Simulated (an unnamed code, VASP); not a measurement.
## YbH3 in VASP and in the unnamed code

```
Yb H
1.0
     0.00000    2.60497    2.60497
     2.60497    0.00000    2.60497
     2.60497    2.60497    0.00000
Yb H
1 3
Direct
  0.00000 0.00000 0.00000
  0.75000 0.75000 0.75000
  0.25000 0.25000 0.25000
  0.50000 0.50000 0.50000
```

Alike in both runs: task relaxation of cell and atoms; functional PBEsol; k mesh 8 × 8 × 8; no spin polarisation.

|  | VASP | unnamed code |
| --- | --- | --- |
| version | VASP 6.6.1 | unnamed code |
| potentials or method | VASP PAW PBE potentials, release 64 (Yb, H), cutoff 600 eV | plane waves, PAW |
| occupations | methfessel-paxton of order 1, width 0.15 eV | cold, width 0.15 eV |
| valence electrons in the cell | 27 | 27 |

VASP gave:

- relaxed volume (Å³/atom): 7.85
- relaxed length of the cell vector where the two differ most in proportion (Å): 3.542

Which values does the unnamed code return?

Relaxed volume (Å³/atom): 7.72; relaxed length of the cell vector where the two differ most in proportion (Å): 3.522.

VASP's potentials were made for PBE, not for PBEsol. The unnamed code's warnings: stress scf threshold loose.

Spin-orbit coupling is off throughout.
